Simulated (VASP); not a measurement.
Input of a VASP 6.6.1 run:

File INCAR:

```
SYSTEM = Si3IrRu
ALGO = Normal
EDIFF = 1E-6
ENCUT = 500
GGA = PE
GGA_COMPAT = .FALSE.
ISIF = 2
ISMEAR = 0
LASPH = .TRUE.
LCHARG = .TRUE.
LELF = .TRUE.
LREAL = .FALSE.
LVHAR = .TRUE.
LWAVE = .FALSE.
NBANDS = 26
NELM = 120
PREC = Accurate
SIGMA = 0.2
```

Contents of KPOINTS:

```
k-points
0
G
  4 4 4
  0 0 0
```

Contents of POSCAR:

```
Si3IrRu
1.0
    4.5497002649      0.0000000000      0.0000000000
    0.0000000000      4.5539078960      0.0000000000
    0.0000000000      0.0000000000      4.5552213651
Si Ru Ir
3 1 1
Direct
    0.0000000000      0.5000000000      0.5000000000
    0.5000000000      0.5000000000      0.0000000000
    0.5000000000      0.0000000000      0.5000000000
    0.0000000000      0.0000000000      0.0000000000
    0.5000000000      0.5000000000      0.5000000000
```

Potentials or basis: VASP PAW PBE potentials, release 64 (Si, Ru_pv, Ir).

The run is started by

```sh
$ cat potpaw_PBE.64/Si/POTCAR potpaw_PBE.64/Ru_pv/POTCAR potpaw_PBE.64/Ir/POTCAR > POTCAR
$ mpirun -np 1 vasp_std > vasp.out
```

**Question.** Estimate the band gap on the k mesh.

**Answer.** Zero (an odd number of electrons rules out a gap without spin polarisation).

**Question.** Predict the pressure.

**Answer.** 0.4 GPa.

Stress tensor (GPa, compression positive):
```
0.51 0.00 0.00
0.00 0.36 0.00
0.00 0.00 0.31
```

Caveat: spin-orbit coupling is left out, which moves the levels of the heavy elements.

Timing: the PBE single point behind this (5 atoms in its input) took 48 s of wall time on one MPI rank of Intel Xeon Platinum 8559C (Emerald Rapids). The host was shared with other jobs, which can slow a run.
